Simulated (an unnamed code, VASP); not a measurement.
## Two plane-wave programs on GaN

Contents of INCAR:

```
PREC     = Accurate       # precision mode
ENCUT    = 600            # plane-wave cutoff, eV
EDIFF    = 1E-6           # SCF threshold, eV
ISMEAR   = 0              # smearing method
SIGMA    = 0.05           # smearing width, eV
LREAL    = F              # projectors in reciprocal space
LASPH    = T              # aspherical terms in the spheres
NELM     = 80             # most SCF steps
ALGO     = Normal         # electronic algorithm
ISIF     = 3              # what is computed and relaxed
LWAVE    = F              # write WAVECAR
LCHARG   = F              # write CHGCAR
GGA      = PE             # functional
IBRION   = 2              # ionic algorithm
NSW      = 100            # ionic steps
EDIFFG   = -0.01          # ionic threshold
```

The input KPOINTS:

```
regular mesh
0
Gamma
  8 8 8
```

The input POSCAR:

```
GaN
1.0
    0.0538384457      2.2623583312      2.2564425646
    2.2887070366      0.0609297176      2.2493512926
    2.2757232904      2.2422833131      0.0739134638
Ga N
1 1
Direct
    0.0603359699      0.0627114105     -0.0818558695
    0.6896640301      0.6872885895      0.8318558695
```

Input for the unnamed code:

```yaml
crystal:
  lattice:
    - [0.0538384457, 2.2623583312, 2.2564425646]
    - [2.2887070366, 0.0609297176, 2.2493512926]
    - [2.2757232904, 2.2422833131, 0.0739134638]
  atoms:
    - { symbol: Ga, position: [0.0603359699, 0.0627114105, -0.0818558695] }
    - { symbol: "N", position: [0.6896640301, 0.6872885895, 0.8318558695] }
basis:
  ecutwfc: 420
kpoints:
  mp_grid: { grid: [8, 8, 8] }
hamiltonian:
  xc: pbe
scf:
  occupations: { method: gaussian, width: 0.05 }
output:
  forces: true
  stress: true
  eigenvalues: true
relax:
  adjacent_minimum: "off"
  f_tol: 0.01
  max_steps: 80
  cell: { stress_tol: 0.1 }
```

Change from the starting cell: all atoms moved at random, sigma 0.25 Å a component, cell strained at random, sigma 0.03; relaxed back.

Alike in both runs: task relaxation of cell and atoms; functional PBE; k mesh 8 × 8 × 8; occupations gaussian, width 0.05 eV; no spin polarisation.

```csv
,VASP,unnamed code
version,VASP 6.6.1,unnamed code
potentials or method,"VASP PAW PBE potentials, release 64 (Ga_d, N), cutoff 600 eV","scalar-relativistic, plane waves, PAW"
valence electrons in the cell,18,18
```

```tsv
	VASP	unnamed code	unnamed code less VASP
gap on the k mesh at the Fermi level, each at its own relaxed structure (eV)	1.55	1.54	-0.006
relaxed volume (Å³/atom)	11.76	11.76	+0.002
relaxed cell length with the largest relative difference (Å)	3.215	3.216	+0.0013
```

Time and hardware:

|  | unnamed code | VASP |
| --- | --- | --- |
| wall time | 24 s | not given |
| run on | 2 threads | 1 core |
| processor | Intel Xeon 6975P-C (Granite Rapids) | Intel Xeon Platinum 8259CL (Skylake/Cascade Lake) |
| launch command | `dft run input.yaml --threads 2 --pin off --max-ram 5120MiB --backend cpu --events-out ev --progress --plain --runs-dir out` | `mpirun -np 1 vasp_std > vasp.out` |

Each time is that of a single run on a host shared with other jobs, which can slow it. The unnamed code's time covers its whole relaxation, of 10 steps. The unnamed code was a development build. These times show the scale of the cost.
